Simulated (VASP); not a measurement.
# In (Fm-3m) in VASP: further runs

Runs on In. Level: PBEsol. Tasks: single point, relaxation of cell and atoms.

All numbers are computed with VASP 6.6.1; they aren't measurements. Logs are shortened: lines on timing, memory, paths and dates and some standing lists are left out, and cuts for length are marked.

**1. The cell of the first run**

The structure is cubic, space group Fm-3m (No. 225). Conventional cell: a = 4.679 Å, b = 4.679 Å, c = 4.679 Å, α = 90.00°, β = 90.00°, γ = 90.00°. In (site symmetry m-3m) has 12 In at 3.31 Å within 4.4 Å.

**2. Single point, PBEsol**

Contents of INCAR:

```
PREC = Accurate
ENCUT = 520
EDIFF = 1E-6
ISMEAR = 0
SIGMA = 0.1
LREAL = F
LASPH = T
NELM = 100
ALGO = Normal
ISIF = 2
LWAVE = F
LCHARG = F
GGA = PS
NBANDS = 12
```

Contents of KPOINTS:

```
regular mesh
0
Gamma
  16 16 16
```

Contents of POSCAR:

```
In
1.0
    0.0000000000      2.3397227758      2.3397227758
    2.3397227758      0.0000000000      2.3397227758
    2.3397227758      2.3397227758      0.0000000000
In
1
Direct
    0.0000000000      0.0000000000      0.0000000000
```

Potentials or basis: VASP PAW PBE potentials, release 64 (In_d).

On the command line:

```
> cat potpaw_PBE.64/In_d/POTCAR > POTCAR
> mpirun -np 1 vasp_std > vasp.out
```

OUTCAR:

```text
PREC = Accurate
   ENCUT = 520
   EDIFF = 1E-6
   ISMEAR = 0
   LREAL = F
   LASPH = T
   NELM = 100
   ISIF = 2
   GGA = PS

 ion  position               nearest neighbor table
   1  0.000  0.000  0.000-

  LATTYP: Found a face centered cubic cell.
 ALAT       =     4.6794455516

  Lattice vectors:

 A1 = (   0.0000000000,   2.3397227758,   2.3397227758)
 A2 = (   2.3397227758,   0.0000000000,   2.3397227758)
 A3 = (   2.3397227758,   2.3397227758,   0.0000000000)

Analysis of symmetry for initial positions (statically):
=====================================================================
 Subroutine PRICEL returns:
 Original cell was already a primitive cell.

 Routine SETGRP: Setting up the symmetry group for a
 face centered cubic supercell.

 Subroutine GETGRP returns: Found 48 space group operations
[... 9 lines left out ...]

 Routine SETGRP: Setting up the symmetry group for a
 face centered cubic supercell.

 Subroutine GETGRP returns: Found 48 space group operations
[... 11 lines left out ...]
                                     Primitive cell

  volume of cell :      25.6167

  direct lattice vectors                    reciprocal lattice vectors
     0.000000000  2.339722776  2.339722776    -0.213700531  0.213700531  0.213700531
     2.339722776  0.000000000  2.339722776     0.213700531 -0.213700531  0.213700531
     2.339722776  2.339722776  0.000000000     0.213700531  0.213700531 -0.213700531

  length of vectors
     3.308867682  3.308867682  3.308867682     0.370140178  0.370140178  0.370140178

  position of ions in fractional coordinates (direct lattice)
     0.000000000  0.000000000  0.000000000

  ion indices of the primitive-cell ions
   primitive index   ion index
                 1           1

----------------------------------------------------------------------------------------

 KPOINTS: regular mesh

Automatic generation of k-mesh.
 Grid dimensions read from file:
 generate k-points for:   16   16   16

 Generating k-lattice:

  Cartesian coordinates                     Fractional coordinates (reciprocal lattice)
    -0.013356283  0.013356283  0.013356283     0.062500000  0.000000000  0.000000000
     0.013356283 -0.013356283  0.013356283     0.000000000  0.062500000  0.000000000
     0.013356283  0.013356283 -0.013356283     0.000000000  0.000000000  0.062500000

  Length of vectors
     0.023133761  0.023133761  0.023133761

  Shift w.r.t. Gamma in fractional coordinates (k-lattice)
     0.000000000  0.000000000  0.000000000

 Subroutine IBZKPT returns following result:
 ===========================================

 Found    145 irreducible k-points:

 Following reciprocal coordinates:
            Coordinates               Weight
  0.000000  0.000000  0.000000      1.000000
  0.062500  0.000000  0.000000      8.000000
  0.125000  0.000000  0.000000      8.000000
  0.187500  0.000000  0.000000      8.000000
  0.250000  0.000000  0.000000      8.000000
  0.312500  0.000000  0.000000      8.000000
[... 16 lines left out ...]
 -0.125000  0.062500  0.000000     24.000000
 -0.062500  0.062500  0.000000     12.000000
 [... further k-points ...]
   k-points           NKPTS =    145   k-points in BZ     NKDIM =    145   number of bands    NBANDS=     12
   number of dos      NEDOS =    301   number of ions     NIONS =      1
   total plane-waves  NPLWV =  21952
   dimension x,y,z NGX =    28 NGY =   28 NGZ =   28
   dimension x,y,z NGXF=    56 NGYF=   56 NGZF=   56
   ions per type =               1
   NGX,Y,Z   is equivalent  to a cutoff of  14.07, 14.07, 14.07 a.u.
   NGXF,Y,Z  is equivalent  to a cutoff of  28.14, 28.14, 28.14 a.u.
 SYSTEM =  unknown system
   PREC   = accura    normal or accurate (medium, high low for compatibility)
   ISTART =      0    job   : 0-new  1-cont  2-samecut
   ICHARG =      2    charge: 1-file 2-atom 10-const
   ISPIN  =      1    spin polarized calculation?
   LNONCOLLINEAR =      F non collinear calculations
   LSORBIT =      F    spin-orbit coupling
   LASPH  =      T    aspherical Exc in radial PAW
   ENCUT  =  520.0 eV  38.22 Ry    6.18 a.u.   6.15  6.15  6.15*2*pi/ulx,y,z
   NELM   =    100;   NELMIN=  2; NELMDL= -5     # of ELM steps
   EDIFF  = 0.1E-05   stopping-criterion for ELM
   LREAL  =      F    real-space projection
   EDIFFG = 0.1E-04   stopping-criterion for IOM
   NSW    =      0    number of steps for IOM
   IBRION =     -1    ionic relax: 0-MD 1-quasi-New 2-CG
   NFREE  =      0    steps in history (QN), initial steepest desc. (CG)
   ISIF   =      2    stress and relaxation
   ISYM   =      2    0-nonsym 1-usesym 2-fastsym
   POTIM  = 0.5000    time-step for ionic-motion
   TEBEG  =    0.0;   TEEND  =   0.0 temperature during run
   PSTRESS=    0.0 pullay stress
   NELECT =      13.0000    total number of electrons
   NUPDOWN=      -1.0000    fix difference up-down
   EMIN   =  10.00;   EMAX   =-10.00  energy-range for DOS
   EFERMI =   0.00;   METHOD = LEGACY
   ISMEAR =     0;   SIGMA  =   0.10  broadening in eV -4-tet -1-fermi 0-gaus
   EFERMI_NEDOS =   21; number of points for ismear=-14 and -15
   IALGO  =     38    algorithm
   IMIX   =      4    mixing-type and parameters
     AMIX     =   0.40;   BMIX     =  1.00
     AMIX_MAG =   1.60;   BMIX_MAG =  1.00
  volume/ion in A,a.u.               =      25.62       172.87
  Fermi-wavevector in a.u.,A,eV,Ry     =   1.305815  2.467632 23.200001  1.705152
  Thomas-Fermi vector in A             =   2.436659
   LORBIT       =      0    0 simple, 1 ext, 2 COOP (PROOUT), +10 PAW based schemes
   GGA     = PS    functional components
   LHFCALC =     F    Hartree Fock is set to
   AEXX    =    0.0000 exact exchange contribution
   IVDW    =     0    specifies the selected vdW correction
   LEPSILON=     F    determine dielectric tensor
   LRPA    =     F    only Hartree local field effects (RPA)
 non-spin polarized calculation
 Gauss-broadening in eV      SIGMA  =   0.10
  energy-cutoff  :      520.00
  volume of cell :       25.62
 maximum number of plane-waves:       701
 NGX is ok and might be reduce to    28
   NGX = 13   NGY = 13   NGZ = 13

 number of electron      13.0000002 magnetization

 Free energy of the ion-electron system (eV)
  ---------------------------------------------------
  ext. energy  EPLUGINS =         0.00000000
  ---------------------------------------------------
  free energy    TOTEN  =        -2.98358122 eV

  energy without entropy =       -2.98074154  energy(sigma->0) =       -2.98216138

 E-fermi :   7.6053     XC(G=0): -10.5059

 val. band max:        7.5961166916   @ k =  -0.2500   0.4375   0.1875
 cond. band min:       7.6066214163   @ k =  -0.3125   0.2500   0.0000
 fundamental gap:      0.0105047248
 Fermi energy:         7.6053133627

 k-point     1 :       0.0000    0.0000    0.0000
  band No.  band energies     occupation
      1      -6.9676      2.00000
      2      -6.9676      2.00000
      3      -6.9676      2.00000
      4      -6.7834      2.00000
      5      -6.7834      2.00000
      6      -2.1152      2.00000
      7      18.3367      0.00000
      8      18.3367      0.00000
      9      18.3367      0.00000
     10      19.1665      0.00000
     11      21.7645      0.00000
     12      21.7645      0.00000

 k-point     2 :       0.0625    0.0000    0.0000
  band No.  band energies     occupation
      1      -6.9688      2.00000
      2      -6.9602      2.00000
      3      -6.9602      2.00000
      4      -6.7844      2.00000
      5      -6.7844      2.00000
      6      -2.0283      2.00000
      7      17.1746      0.00000
      8      18.1749      0.00000
      9      18.1749      0.00000
     10      19.0295      0.00000
     11      22.0388      0.00000
     12      22.0388      0.00000

 k-point     3 :       0.1250    0.0000    0.0000
  band No.  band energies     occupation
      1      -6.9734      2.00000
      2      -6.9423      2.00000
      3      -6.9423      2.00000
      4      -6.7842      2.00000
      5      -6.7842      2.00000
      6      -1.7660      2.00000
      7      15.0599      0.00000
      8      17.7998      0.00000
      9      17.7998      0.00000
     10      18.9676      0.00000
     11      22.7446      0.00000
     12      22.7461      0.00000

 k-point     4 :       0.1875    0.0000    0.0000
  band No.  band energies     occupation
      1      -6.9825      2.00000
      2      -6.9257      2.00000
      3      -6.9257      2.00000
      4      -6.7732      2.00000
      5      -6.7732      2.00000
      6      -1.3241      2.00000
      7      12.8747      0.00000
      8      17.3680      0.00000
      9      17.3680      0.00000
     10      18.9035      0.00000
     11      22.4841      0.00000
     12      22.7900      0.00000

 k-point     5 :       0.2500    0.0000    0.0000
  band No.  band energies     occupation
      1      -6.9963      2.00000
      2      -6.9229      2.00000
      3      -6.9229      2.00000
      4      -6.7428      2.00000
      5      -6.7428      2.00000
      6      -0.6990      2.00000
      7      10.7669      0.00000
      8      16.9619      0.00000
      9      16.9619      0.00000
     10      18.8162      0.00000
     11      21.9167      0.00000
     12      21.9250      0.00000
[... 228 lines left out ...]
      1      -6.9986      2.00000
      2      -6.9235      2.00000
      3      -6.9159      2.00000
      4      -6.7571      2.00000
      5      -6.7091      2.00000
      6      -0.3704      2.00000
      7      10.1594      0.00000
      8      15.2769      0.00000
      9      17.5799      0.00000
     10      19.1555      0.00000
     11      20.9635      0.00000
     12      21.0967      0.00000

 k-point    22 :      -0.1875    0.0625    0.0000
  band No.  band energies     occupation
      1      -6.9872      2.00000
      2      -6.9184      2.00000
      3      -6.9148      2.00000
      4      -6.7915      2.00000
      5      -6.7439      2.00000
      6      -1.0574      2.00000
      7      12.2248      0.00000
      8      15.5906      0.00000
      9      18.1059      0.00000
     10      19.3806      0.00000
     11      21.3986      0.00000
     12      21.7208      0.00000

 k-point    23 :      -0.1250    0.0625    0.0000
  band No.  band energies     occupation
      1      -6.9793      2.00000
      2      -6.9312      2.00000
      3      -6.9264      2.00000
      4      -6.8002      2.00000
      5      -6.7667      2.00000
      6      -1.5607      2.00000
      7      14.3826      0.00000
      8      16.0297      0.00000
      9      18.4767      0.00000
     10      19.3712      0.00000
     11      22.0323      0.00000
     12      22.2423      0.00000

 k-point    24 :      -0.0625    0.0625    0.0000
  band No.  band energies     occupation
      1      -6.9737      2.00000
      2      -6.9512      2.00000
      3      -6.9441      2.00000
      4      -6.7934      2.00000
      5      -6.7775      2.00000
      6      -1.8830      2.00000
      7      16.4434      0.00000
      8      16.6735      0.00000
      9      18.5237      0.00000
     10      19.1822      0.00000
     11      21.8821      0.00000
     12      22.4364      0.00000

 [... further k-points ...]
[... 5 lines left out ...]
  --------------------------------------------------------------------------------------
  -------------------------------------------------------------------------------------
  Total       -0.0062354     -0.0062354     -0.0062354     -0.0000000      0.0000000     -0.0000000
  in kB       -0.3899877     -0.3899877     -0.3899877     -0.0000000      0.0000000     -0.0000000
  external PRESSURE =      -0.3899877 kB  Pullay stress =       0.0000000 kB

 VOLUME and BASIS-vectors are now :
 -----------------------------------------------------------------------------
  energy-cutoff  :      520.00
  volume of cell :       25.62
      direct lattice vectors                 reciprocal lattice vectors
     0.000000000  2.339722776  2.339722776    -0.213700531  0.213700531  0.213700531
     2.339722776  0.000000000  2.339722776     0.213700531 -0.213700531  0.213700531
     2.339722776  2.339722776  0.000000000     0.213700531  0.213700531 -0.213700531

 POSITION                                       TOTAL-FORCE (eV/Angst)
 -----------------------------------------------------------------------------------
      0.00000      0.00000      0.00000         0.000000      0.000000      0.000000
 -----------------------------------------------------------------------------------
    total drift:                               -0.000000     -0.000000     -0.000000

  FREE ENERGIE OF THE ION-ELECTRON SYSTEM (eV)
  ---------------------------------------------------
  free  energy   TOTEN  =        -2.9835812218 eV

  energy  without entropy=       -2.9807415373  energy(sigma->0) =       -2.98216138
```

Run time: 28 s. Hardware: 1 thread of AMD EPYC 7R13 (Zen 3), shared host; peak memory 0.15 GiB.

Results:

```yaml
Free_energy: -2.9836 eV
Pressure: 0.0 GPa
```

Caveat: the PAW data sets were made with another functional, which shifts forces and pressure a little; spin-orbit coupling is left out, which moves the levels of the heavy elements.

**3. Relaxation of cell and atoms, PBEsol**

This run uses another cell than the first one, of 25.78 Å³/atom, 1.006 times its volume.

Contents of INCAR:

```
PREC     = Accurate       # precision mode
ENCUT    = 600            # plane-wave cutoff, eV
EDIFF    = 1E-6           # SCF threshold, eV
ISMEAR   = 0              # smearing method
SIGMA    = 0.1            # smearing width, eV
LREAL    = F              # projectors in reciprocal space
LASPH    = T              # aspherical terms in the spheres
NELM     = 80             # most SCF steps
ALGO     = Normal         # electronic algorithm
ISIF     = 3              # what is computed and relaxed
LWAVE    = F              # write WAVECAR
LCHARG   = F              # write CHGCAR
GGA      = PS             # functional
IBRION   = 2              # ionic algorithm
NSW      = 80             # ionic steps
EDIFFG   = -0.01          # ionic threshold
```

Contents of KPOINTS:

```
Automatic mesh
0
Gamma
  16 16 16
```

Contents of POSCAR:

```
In
1.0
    0.0000000000      2.3445574814      2.3445574814
    2.3445574814      0.0000000000      2.3445574814
    2.3445574814      2.3445574814      0.0000000000
In
1
Direct
    0.0000000000      0.0000000000      0.0000000000
```

Potentials or basis: VASP PAW PBE potentials, release 64 (In_d).

On the command line:

```
> cat potpaw_PBE.64/In_d/POTCAR > POTCAR
> mpirun -np 1 vasp_std > vasp.out
```

Run time: 43 s. Hardware: 1 thread of AMD EPYC 7R13 (Zen 3), shared host; peak memory 0.16 GiB.

The run converged. Its results:

| Item | Value |
| --- | --- |
| Free energy | -2.9839 eV |
| Relaxed volume | 25.62 Å³/atom |
| Relaxed cell | a = 3.309 Å, b = 3.309 Å, c = 3.309 Å, α = 60.00°, β = 60.00°, γ = 60.00° |
| Space group after relaxing (to 0.05 Å) | Fm-3m (No. 225) |
| Energy gained by relaxing | 0.1 meV/atom |
| Ionic steps | 2 |
| Pressure after relaxing | 0.0 GPa |

Step by step:
```tsv
step	energy change (eV)	largest force (eV/Å)	pressure (GPa)	volume (Å³)
1	0.0000	0.0000	-0.26	25.78
2	-0.0001	0.0000	-0.01	25.62
```

Final structure:
```yaml
crystal:
  lattice:
    - [0.00000, 2.33990, 2.33990]
    - [2.33990, 0.00000, 2.33990]
    - [2.33990, 2.33990, 0.00000]
  atoms:
    - { symbol: In, position: [0.00000, 0.00000, 0.00000] }
```

Levels at points of the mesh, in eV from the Fermi level:
| k point | band 3 | band 4 | band 5 | band 6 | band 7 | band 8 | band 9 | band 10 |
| --- | --- | --- | --- | --- | --- | --- | --- | --- |
| (0.00, 0.00, 0.00) | -14.57 | -14.39 | -14.39 | -9.72 | 10.73 | 10.73 | 10.73 | 11.56 |
| (0.50, 0.00, 0.00) | -14.56 | -14.22 | -14.22 | -4.36 | -3.50 | 8.53 | 8.53 | 10.87 |
| (0.50, 0.50, 0.00) | -14.23 | -14.18 | -14.18 | -2.30 | -2.08 | 4.05 | 4.05 | 7.47 |

Caveat: the PAW data sets were made with another functional, which shifts forces and pressure a little; spin-orbit coupling is left out, which moves the levels of the heavy elements.

**4. Single point, PBEsol**

This run uses another cell than the first one, of 22.35 Å³/atom, 0.872 times its volume.

Contents of INCAR:

```
ALGO     = Fast           # electronic algorithm
EDIFF    = 1E-7           # SCF threshold, eV
ENCUT    = 520            # plane-wave cutoff, eV
GGA      = PS             # functional
ISIF     = 2              # what is computed and relaxed
ISMEAR   = 0              # smearing method
LASPH    = T              # aspherical terms in the spheres
LCHARG   = F              # write CHGCAR
LREAL    = F              # projectors in reciprocal space
LWAVE    = F              # write WAVECAR
NBANDS   = 12             # bands
NELM     = 80             # most SCF steps
PREC     = Accurate       # precision mode
SIGMA    = 0.1            # smearing width, eV
```

Contents of KPOINTS:

```
k-points
0
Gamma
  8 8 8
```

Contents of POSCAR:

```
In
1.0
    0.0000000000      2.2355732837      2.2355732837
    2.2355732837      0.0000000000      2.2355732837
    2.2355732837      2.2355732837      0.0000000000
In
1
Direct
    0.0000000000      0.0000000000      0.0000000000
```

On the command line:

```
> cat potpaw_PBE.64/In_d/POTCAR > POTCAR
> mpirun -np 1 vasp_std > vasp.out
```

Run time: 6 s. Hardware: 1 thread of Intel Xeon 6975P-C (Granite Rapids), shared host; peak memory 0.12 GiB.

Results (log left out):

```
Free energy : -2.8816 eV
Pressure    : 8.8 GPa
```

Levels at points of the mesh, in eV from the Fermi level:
```csv
k point,band 2,band 3,band 4,band 5,band 6,band 7,band 8,band 9,band 10,band 11
"(0.00, 0.00, 0.00)",-14.95,-14.95,-14.68,-14.68,-10.93,11.62,11.81,11.81,11.81,15.21
"(0.50, 0.00, 0.00)",-14.94,-14.94,-14.45,-14.45,-4.59,-4.33,9.36,9.36,10.92,13.54
"(0.50, 0.50, 0.00)",-15.18,-14.47,-14.39,-14.39,-2.96,-1.96,4.17,4.17,8.08,8.14
```

Caveat: the PAW data sets were made with another functional, which shifts forces and pressure a little; spin-orbit coupling is left out, which moves the levels of the heavy elements.

(Part 1 of 2 ends here.)
